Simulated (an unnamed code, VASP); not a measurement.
**CdSe: VASP beside the unnamed code**

The input INCAR:

```
SYSTEM = CdSe
ALGO = Normal
EDIFF = 1E-6
ENCUT = 500
GGA = PE
GGA_COMPAT = .FALSE.
ISIF = 2
ISMEAR = -1
LASPH = .TRUE.
LCHARG = .TRUE.
LELF = .TRUE.
LREAL = .FALSE.
LVHAR = .TRUE.
LWAVE = .FALSE.
NBANDS = 16
NELM = 120
PREC = Accurate
SIGMA = 0.02
```

KPOINTS

```
k-points
0
G
  8 8 8
  0 0 0
```

POSCAR

```
CdSe
1.0
    0.0000000000      3.0678017004      3.0678017004
    3.1696527169      0.0000000000      3.0678017004
    3.1696527169      3.0678017004      0.0000000000
Cd Se
1 1
Direct
    0.0000000000      0.0000000000      0.0000000000
    0.7500000000      0.7500000000      0.7500000000
```

Input for the unnamed code:

```yaml
crystal:
  lattice:
    - [0.0, 3.0678017004, 3.0678017004]
    - [3.1696527169, 0.0, 3.0678017004]
    - [3.1696527169, 3.0678017004, 0.0]
  atoms:
    - { symbol: Cd, position: [0.0, 0.0, 0.0] }
    - { symbol: Se, position: [0.75, 0.75, 0.75] }
kpoints:
  mp_grid: { grid: [8, 8, 8] }
  band_path:
    path:
      - [0.0, 0.0, 0.0]
      - [-0.5, -0.5, 0.0]
      - [-0.375, -0.375, 0.25]
      - [-0.375, 0.0, 0.375]
      - [0.0, 0.0, 0.5]
      - [-0.5, -0.25, 0.25]
    npoints: 1
hamiltonian:
  xc: pbe
scf:
  occupations: { method: fermi_dirac, width: 0.02 }
  n_extra_bands: 4
output:
  forces: true
  stress: true
  eigenvalues: true
```

Change from the starting cell: uniaxial_x strain +3.3%.

Alike in both runs: task single point; functional PBE; k mesh 8 × 8 × 8; occupations fermi-dirac, width 0.02 eV; no spin polarisation.

|  | VASP | unnamed code |
| --- | --- | --- |
| version | VASP 6.6.1 | unnamed code |
| potentials or method | VASP PAW PBE potentials, release 64 (Cd, Se) | plane waves, PAW |
| plane-wave cutoff (eV) | 500 | 420 |
| valence electrons in the cell | 18 | 36 |

|  | VASP | unnamed code | unnamed code less VASP |
| --- | --- | --- | --- |
| pressure (GPa) | 0.1 | -0.2 | -0.24 |
| traceless stress, the component that is largest in VASP (GPa) | -0.41 | -0.41 | -0.006 |

VASP's potentials hold 18 valence electrons a cell and the unnamed code's 36, so a difference there can come from the potentials and not from the codes.

How long it took:

- unnamed code: 2.2 s of wall time on 4 threads of an Arm Neoverse V1, started by `dft run input.yaml --threads 4 --pin off --max-ram 4608MiB --backend cpu --events-out ev --progress --plain --runs-dir out`.

Each run was timed once on a shared host, so it is rough. A time includes anything else that the run computed. The unnamed code was a development build.
